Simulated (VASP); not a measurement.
Input of a VASP 6.6.1 run:

The input INCAR:

```
ALGO     = Normal         # electronic algorithm
DIPOL    = 0.5 0.5 0.343
EDIFF    = 1E-6           # SCF threshold, eV
EDIFFG   = -0.025         # ionic threshold
ENCUT    = 520            # plane-wave cutoff, eV
GGA      = PE             # functional
IBRION   = 2              # ionic algorithm
IDIPOL   = 3            
ISIF     = 2              # what is computed and relaxed
ISMEAR   = 0              # smearing method
ISPIN    = 2              # spin polarisation
KPAR     = 4            
LASPH    = True           # aspherical terms in the spheres
LCHARG   = False          # write CHGCAR
LDIPOL   = True         
LORBIT   = 11             # projections on sites
LREAL    = False          # projectors in reciprocal space
LWAVE    = False          # write WAVECAR
MAGMOM   = 0 0 0 0 1      # initial moments
NELM     = 150            # most SCF steps
NSW      = 36             # ionic steps
PREC     = Accurate       # precision mode
SIGMA    = 0.05           # smearing width, eV
```

KPOINTS

```
k-points
0
Gamma
  9 9 1
```

File POSCAR:

```
Ca2HO2
1.0
    3.4159757625      0.0000000000      0.0000000000
   -1.7079878813      2.9583217891      0.0000000000
    0.0000000000      0.0000000000     19.7917418578
O Ca H
2 2 1
Selective dynamics
Direct
    0.3333333333      0.6666666667      0.2021044953  F F F
    0.0000000000      0.0000000000      0.3683882791  F F F
    0.6666666667      0.3333333333      0.2725665231  F F F
    0.3333333333      0.6666666667      0.4189495759  F F F
    1.0000000000      1.0000000000      0.4516968123  F F T
```

Potentials or basis: VASP PAW PBE potentials, release 64 (O, Ca_sv, H).

Command:

```sh
$ cat potpaw_PBE.64/O/POTCAR potpaw_PBE.64/Ca_sv/POTCAR potpaw_PBE.64/H/POTCAR > POTCAR
$ mpirun -np 4 vasp_std > vasp.out
```

(1) Predict the site moments.

(2) Predict the net moment.

Answers

(1) O +0.01, +0.04; Ca -0.00, +0.01; H +0.11 μB.

(2) 0.34 μB per cell.

Caveat: a moment this small can come from the mesh or the smearing.

Run time: the PBE relaxation behind this (5 atoms in its input) took 4.9 min of wall time on 4 MPI ranks of Intel Xeon 6975P-C (Granite Rapids). The host was shared with other jobs.
